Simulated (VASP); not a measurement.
# PtSe2 in VASP: notebook, part 2 of 2

VASP 6.6.1. Earlier steps stand in the parts before.

## 3. Single point, PBE (strain +3.0%)

Input file INCAR:

```
PREC = Accurate
ENCUT = 520
EDIFF = 1E-7
ISMEAR = -1
SIGMA = 0.02
LREAL = F
LASPH = T
NELM = 100
ALGO = Normal
ISIF = 2
LWAVE = F
LCHARG = F
LDIPOL = T
IDIPOL = 3
DIPOL = 0.5 0.5 0.299
GGA = PE
NBANDS = 18
```

Input file KPOINTS:

```
regular mesh
0
Gamma
  12 12 1
```

Input file POSCAR:

```
PtSe2
1.0
    3.8138707794      0.0000000000      0.0000000000
   -1.9069353897      3.3029089817      0.0000000000
    0.0000000000      0.0000000000     30.0620632936
Pt Se
1 2
Direct
    0.0000000000      0.0000000000      0.2993806484
    0.3333333333      0.6666666667      0.3413080586
    0.6666666667      0.3333333333      0.2574532381
```

Potentials or basis: VASP PAW PBE potentials, release 64 (Pt, Se).

Run with:

```console
> cat potpaw_PBE.64/Pt/POTCAR potpaw_PBE.64/Se/POTCAR > POTCAR
> mpirun -np 1 vasp_std > vasp.out
```

It took 2 min on 1 thread of AMD EPYC 9R45 (Zen 5), shared host; peak memory 0.48 GiB.

It converged, with:

- Free energy: -14.2740 eV
- Largest force: 0.126 eV/Å
- Band gap on the k mesh: 1.27 eV, indirect (least direct gap 1.37 eV)

Forces in eV/Å, atoms in the order of the input:
```
Pt   0.000  0.000  0.000
Se   0.000  0.000  0.126
Se   0.000  0.000 -0.126
```

Levels at points of the mesh, in eV from the valence-band top:
| k point | band 9 | band 10 | band 11 | band 12 | band 13 | band 14 |
| --- | --- | --- | --- | --- | --- | --- |
| (0.00, 0.00, 0.00) | -0.52 | -0.19 | -0.19 | 2.81 | 2.81 | 4.40 |
| (0.50, 0.00, 0.00) | -2.03 | -1.96 | -1.26 | 2.19 | 2.63 | 4.68 |

Caveat: the cell differs from its parent crystal (strain +3.0%); spin-orbit coupling is left out, which moves the levels of the heavy elements.

## 4. Single point, PBE (strain +4.0%)

Input file INCAR:

```
SYSTEM = PtSe2
  PREC = Accurate
  ENCUT = 520
  EDIFF = 1E-7
  ISMEAR = -1
  SIGMA = 0.02
  LREAL = .FALSE.
  LASPH = .TRUE.
  NELM = 100
  ALGO = Normal
  ISIF = 2
  LWAVE = .FALSE.
  LCHARG = .FALSE.
  LDIPOL = .TRUE.
  IDIPOL = 3
  DIPOL = 0.5 0.5 0.299
  GGA = PE
  NBANDS = 18
```

Input file KPOINTS:

```
regular mesh
0
G
  12 12 1
  0 0 0
```

Input file POSCAR:

```
PtSe2
1.0
    3.8508986511      0.0000000000      0.0000000000
   -1.9254493255      3.3349760592      0.0000000000
    0.0000000000      0.0000000000     30.0620632936
Pt Se
1 2
Direct
    0.0000000000      0.0000000000      0.2993806484
    0.3333333333      0.6666666667      0.3406830110
    0.6666666667      0.3333333333      0.2580782857
```

Run with:

```console
> cat potpaw_PBE.64/Pt/POTCAR potpaw_PBE.64/Se/POTCAR > POTCAR
> mpirun -np 1 vasp_std > vasp.out
```

It took 2.2 min on 1 thread of AMD EPYC 9R45 (Zen 5), shared host; peak memory 0.52 GiB.

Results (log left out):

```yaml
Free_energy: -14.2446 eV
Largest_force: 0.111 eV/Å
Band_gap_on_the_k_mesh: 1.18 eV, indirect (least direct gap 1.27 eV)
```

Forces on the atoms (eV/Å):
```
Pt   0.000  0.000  0.000
Se   0.000  0.000  0.111
Se   0.000  0.000 -0.111
```

Levels at points of the mesh, in eV from the valence-band top:
```csv
k point,band 7,band 8,band 9,band 10,band 11,band 12,band 13,band 14,band 15,band 16
"(0.00, 0.00, 0.00)",-2.82,-1.14,-0.53,-0.29,-0.29,2.70,2.70,4.30,5.13,5.45
"(0.50, 0.00, 0.00)",-2.44,-2.37,-2.14,-1.98,-1.24,2.06,2.55,4.63,6.13,7.63
```

Caveat: the cell differs from its parent crystal (strain +4.0%); spin-orbit coupling is left out, which moves the levels of the heavy elements.

## 5. Single point, r2SCAN (strain -4.0%)

Input file POSCAR:

```
PtSe2
1.0
    3.5546756779      0.0000000000      0.0000000000
   -1.7773378389      3.0784394393      0.0000000000
    0.0000000000      0.0000000000     30.0620632936
Pt Se
1 2
Direct
    0.0000000000      0.0000000000      0.2993806484
    0.3333333333      0.6666666667      0.3459957337
    0.6666666667      0.3333333333      0.2527655630
```

Input file INCAR.step1:

```
SYSTEM = PtSe2
ALGO = Normal ; DIPOL = 0.5 0.5 0.299
EDIFF = 1E-4 ; ENCUT = 520
GGA = PE ; IDIPOL = 3
ISMEAR = 0 ; LASPH = .TRUE.
LCHARG = .FALSE. ; LDIPOL = .TRUE.
LREAL = .FALSE. ; LWAVE = .TRUE.
NBANDS = 18 ; NELM = 80
PREC = Accurate ; SIGMA = 0.01
```

Input file INCAR.step2:

```
SYSTEM = PtSe2
ALGO = Normal ; DIPOL = 0.5 0.5 0.299
EDIFF = 1E-6 ; ENCUT = 520
IDIPOL = 3 ; ISIF = 2
ISMEAR = 0 ; ISTART = 1
LASPH = .TRUE. ; LCHARG = .TRUE.
LDIPOL = .TRUE. ; LELF = .TRUE.
LMIXTAU = .TRUE. ; LREAL = .FALSE.
LVACPOTAV = .TRUE. ; LVHAR = .TRUE.
LWAVE = .FALSE. ; METAGGA = R2SCAN
NBANDS = 18 ; NELM = 80
PREC = Accurate ; SIGMA = 0.01
```

Input file KPOINTS:

```
k-points
0
G
  12 12 1
  0 0 0
```

Potentials or basis: VASP PAW PBE potentials, release 64 (Pt, Se).

Run with:

```console
> cat potpaw_PBE.64/Pt/POTCAR potpaw_PBE.64/Se/POTCAR > POTCAR
> cp INCAR.step1 INCAR
> mpirun -np 1 vasp_std > vasp.out
> cp INCAR.step2 INCAR
> mpirun -np 1 vasp_std > vasp.out
```

OUTCAR:

```text
SYSTEM = PtSe2
   EDIFF = 1E-6
   ENCUT = 520
   ISIF = 2
   ISMEAR = 0
   ISTART = 1
   LASPH = .TRUE.
   LREAL = .FALSE.
   METAGGA = R2SCAN
   NELM = 80
   PREC = Accurate

 ion  position               nearest neighbor table
   1  0.000  0.000  0.299-   2 2.49   2 2.49   2 2.49   3 2.49   3 2.49   3 2.49
   2  0.333  0.667  0.346-   1 2.49   1 2.49   1 2.49
   3  0.667  0.333  0.253-   1 2.49   1 2.49   1 2.49

  LATTYP: Found a hexagonal cell.
 ALAT       =     3.5546756779
 C/A-ratio  =     8.4570481297

  Lattice vectors:

 A1 = (   3.5546756779,   0.0000000000,   0.0000000000)
 A2 = (  -1.7773378389,   3.0784394393,   0.0000000000)
 A3 = (   0.0000000000,   0.0000000000,  30.0620632936)

Analysis of symmetry for initial positions (statically):
=====================================================================
 Subroutine PRICEL returns:
 Original cell was already a primitive cell.

 Routine SETGRP: Setting up the symmetry group for a
 hexagonal supercell.

 Subroutine GETGRP returns: Found 12 space group operations
 (whereof  6 operations were pure point group operations)
 out of a pool of 24 trial point group operations.
[... 170 lines left out ...]
 fundamental gap:      1.2379484573
 Fermi energy:        -3.4321400006

 k-point     1 :       0.0000    0.0000    0.0000
  band No.  band energies     occupation
      1     -18.6676      2.00000
      2     -16.9226      2.00000
      3      -9.6424      2.00000
      4      -9.0879      2.00000
      5      -9.0879      2.00000
      6      -6.9745      2.00000
[... 376 lines left out ...]
      5      -9.1809      2.00000
      6      -7.6077      2.00000
[... 10 lines left out ...]
     17       5.8386      0.00000
     18       6.5741      0.00000

------------------------ aborting loop because EDIFF is reached ----------------------------------------

 vacuum level on the upper side and lower side of the slab       (xc-potential included)        -0.037        -0.038

  FORCE on cell =-STRESS in cart. coord.  units (eV):
  Direction    XX          YY          ZZ          XY          YZ          ZX
  --------------------------------------------------------------------------------------
  -------------------------------------------------------------------------------------
  Total        3.2034945      3.2034945      0.0343933      0.0000000      0.0000000     -0.0000000
  in kB       15.6021762     15.6021762      0.1675080      0.0000000      0.0000000     -0.0000000
  external PRESSURE =      10.4572868 kB  Pullay stress =       0.0000000 kB

 VOLUME and BASIS-vectors are now :
 -----------------------------------------------------------------------------
  energy-cutoff  :      520.00
  volume of cell :      328.96
      direct lattice vectors                 reciprocal lattice vectors
     3.554675678  0.000000000  0.000000000     0.281319617  0.162419957  0.000000000
    -1.777337839  3.078439439  0.000000000     0.000000000  0.324839913  0.000000000
     0.000000000  0.000000000 30.062063294     0.000000000  0.000000000  0.033264516

 POSITION                                       TOTAL-FORCE (eV/Angst)
 -----------------------------------------------------------------------------------
      0.00000      0.00000      9.00000        -0.000000      0.000000      0.000000
     -0.00000      2.05229     10.40135         0.000000      0.000000      0.017715
      1.77734      1.02615      7.59865         0.000000     -0.000000     -0.017715
 -----------------------------------------------------------------------------------
    total drift:                                0.000000     -0.000000     -0.000041

  FREE ENERGIE OF THE ION-ELECTRON SYSTEM (eV)
  ---------------------------------------------------
  free  energy   TOTEN  =       -81.3119066133 eV

  energy  without entropy=      -81.3119066133  energy(sigma->0) =      -81.31190661

 vacuum level on the upper side and lower side of the slab         2.040         2.040
```

OSZICAR.step1:

```text
N       E                     dE             d eps       ncg     rms          rms(c)
DAV:   1     0.172336375620E+03    0.17234E+03   -0.68989E+03   684   0.863E+02
DAV:   2     0.383263172407E+01   -0.16850E+03   -0.15828E+03  1084   0.155E+02
DAV:   3    -0.146492455026E+02   -0.18482E+02   -0.18378E+02   868   0.643E+01
[... 11 lines left out ...]
DAV:  15    -0.140997728690E+02   -0.57794E-03   -0.23769E-04   726   0.696E-02    0.654E-01
DAV:  16    -0.141001062345E+02   -0.33337E-03   -0.65124E-05   560   0.392E-02    0.720E-01
DAV:  17    -0.140993229640E+02    0.78327E-03   -0.34035E-04   796   0.859E-02    0.543E-01
DAV:  18    -0.140984034989E+02    0.91947E-03   -0.14705E-03   826   0.187E-01    0.200E-01
DAV:  19    -0.140983985648E+02    0.49340E-05   -0.14994E-05   622   0.225E-02
   1 F= -.14098399E+02 E0= -.14098399E+02  d E =-.323374E-12
```

Run time: 7.6 min. Hardware: 1 thread of AMD EPYC 9R45 (Zen 5), shared host; peak memory 0.5 GiB.

Results:

```
Free energy                            : -81.3119 eV
Largest force                          : 0.018 eV/Å
Band gap on the k mesh                 : 1.24 eV, indirect (least direct gap 1.70 eV)
Ionisation potential of the upper face : 5.56 eV
```

Forces on the atoms (eV/Å):
```
Pt   0.000  0.000  0.000
Se   0.000  0.000  0.018
Se   0.000  0.000 -0.018
```

Caveat: the cell differs from its parent crystal (strain -4.0%); the PAW data sets were made with another functional, which shifts forces and pressure a little; spin-orbit coupling is left out, which moves the levels of the heavy elements.

## 6. Overview

```csv
level,cell,smearing,gap on the mesh (eV),largest force (eV/Å)
PBE,"a = 3.777, b = 3.777, c = 30.062 Å, angles 90.0, 90.0, 120.0°, 3 atoms",fermi-dirac 0.02 eV,1.35,0.14
PBE,"a = 3.814, b = 3.814, c = 30.062 Å, angles 90.0, 90.0, 120.0°, 3 atoms",fermi-dirac 0.02 eV,1.27,0.13
PBE,"a = 3.851, b = 3.851, c = 30.062 Å, angles 90.0, 90.0, 120.0°, 3 atoms",fermi-dirac 0.02 eV,1.18,0.11
r2SCAN,"a = 3.555, b = 3.555, c = 30.062 Å, angles 90.0, 90.0, 120.0°, 3 atoms",gaussian 0.01 eV,1.24,0.02
```

Alike in all rows: task single point; potentials or basis VASP PAW PBE potentials, release 64 (Pt, Se); no spin polarisation; k mesh 12 × 12 × 1; cutoff (eV) 520.

Caveats: spin-orbit coupling is left out, which moves the levels of the heavy elements; the PAW data sets were made with another functional, which shifts forces and pressure a little (some runs).

Total energies depend on the potentials used, so only differences within one code and one set of settings carry meaning.
